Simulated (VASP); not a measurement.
O: single point with LDA

Crystal: O.

```
O
1.0
     0.00000    1.55920    4.00328
     1.54914    0.00000    4.00328
     1.54914    1.55920    0.00000
O
2
Direct
  0.08085 0.08085 0.91915
  0.91915 0.91915 0.08085
```

* Program: VASP 6.6.1
* Task: single point
* Functional: LDA
* Potentials or basis: VASP PAW LDA potentials, release 64 (O)
* Cutoff: 520 eV
* k mesh: 22 × 22 × 22
* Occupations: gaussian, width 0.15 eV
* Spin: no spin polarisation
* Dipole correction: no
* Further INCAR settings: ALGO = Normal; EDIFF = 1e-07; NBANDS = 13

```
Pressure               : -9.3 GPa
Largest force          : 4.611 eV/Å
Band gap on the k mesh : zero (bands 6 and 7 overlap by 3.68 eV)
```

Forces on the atoms (eV/Å):
```
O    0.000  0.000 -4.611
O    0.000  0.000  4.611
```

Stress tensor (GPa, compression positive):
```
 11.77   0.00   0.00
  0.00  11.82   0.00
  0.00   0.00 -51.36
```

Levels at points of the mesh, in eV from the Fermi level:
```csv
k point,band 3,band 4,band 5,band 6,band 7,band 8,band 9,band 10
"(0.00, 0.00, 0.00)",-8.51,-2.98,-2.96,2.00,2.02,7.95,11.02,13.39
"(0.50, 0.00, 0.00)",-9.27,-6.47,-2.92,-2.33,2.54,7.57,15.17,15.77
"(0.50, 0.50, 0.00)",-7.16,-3.02,-2.99,2.08,2.10,4.60,12.83,13.58
"(0.50, 0.00, 0.50)",-7.68,-7.52,-5.35,-1.72,-1.49,8.59,11.62,18.00
"(0.00, 0.50, 0.50)",-7.62,-7.58,-5.34,-1.77,-1.44,8.57,11.62,17.97
```

Run time: 110 s on 1 thread of Intel(R) Xeon(R) 6975P-C (Granite Rapids) (shared host), peak memory 0.37 GiB.

Caveat: spin is off for a triplet molecule; the stress differs along the axes, from -51 to 12 GPa; forces of over 1 eV/Å act on the atoms, so gaps and moduli don't describe the material at rest.
